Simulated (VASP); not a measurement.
Wanted: the native input for a VASP 6.6.1 run.

```yaml
Task: single point
Functional: PBE
Potentials_or_basis: VASP PAW PBE potentials, release 64 (Cs_sv, H)
Cutoff: 520 eV
k_mesh: 6 × 6 × 6
Occupations: gaussian, width 0.1 eV
Spin: no spin polarisation
Dipole_correction: no
Further_INCAR_settings: ALGO = Normal; EDIFF = 1e-06; NBANDS = 38
```

The structure of Cs3H lies in POSCAR:

```
Cs3H
1.0
    8.4626419278      0.0000000000      0.0000000000
    0.0000000000      8.4626419278      0.0000000000
    0.0000000000      0.0000000000      8.4626419278
Cs H
6 2
Direct
    0.2500000000      0.0000000000      0.5000000000
    0.5000000000      0.7500000000      0.0000000000
    0.7500000000      0.0000000000      0.5000000000
    0.5000000000      0.2500000000      0.0000000000
    0.0000000000      0.5000000000      0.7500000000
    0.0000000000      0.5000000000      0.2500000000
    0.0000000000      0.0000000000      0.0000000000
    0.5000000000      0.5000000000      0.5000000000
```

The cell was generated, and may not be a known phase.

One way to write it, as run:

INCAR

```
SYSTEM = Cs3H
ALGO     = Normal         ! electronic algorithm
EDIFF    = 1E-6           ! SCF threshold, eV
ENCUT    = 520            ! plane-wave cutoff, eV
GGA      = PE             ! functional
ISIF     = 2              ! what is computed and relaxed
ISMEAR   = 0              ! smearing method
LASPH    = .TRUE.         ! aspherical terms in the spheres
LCHARG   = .TRUE.         ! write CHGCAR
LELF     = .TRUE.         ! ELF
LREAL    = .FALSE.        ! projectors in reciprocal space
LVHAR    = .TRUE.       
LWAVE    = .FALSE.        ! write WAVECAR
NBANDS   = 38             ! bands
NELM     = 100            ! most SCF steps
PREC     = Accurate       ! precision mode
SIGMA    = 0.1            ! smearing width, eV
```

KPOINTS

```
k-points
0
G
  6 6 6
  0 0 0
```

Potentials or basis: VASP PAW PBE potentials, release 64 (Cs_sv, H).

Run with:

```bash
$ cat potpaw_PBE.64/Cs_sv/POTCAR potpaw_PBE.64/H/POTCAR > POTCAR
$ mpirun -np 1 vasp_std > vasp.out
```

Results of the run:

```json
{"Pressure": "0.0 GPa", "Band gap on the k mesh": "zero (bands 28 and 29 overlap by 0.30 eV)"}
```

Caveat: spin-orbit coupling is left out, which moves the levels of the heavy elements.

Run time: 4.9 min on 1 thread of Intel(R) Xeon(R) 6975P-C (Granite Rapids), on a shared host, peak memory 0.74 GiB.
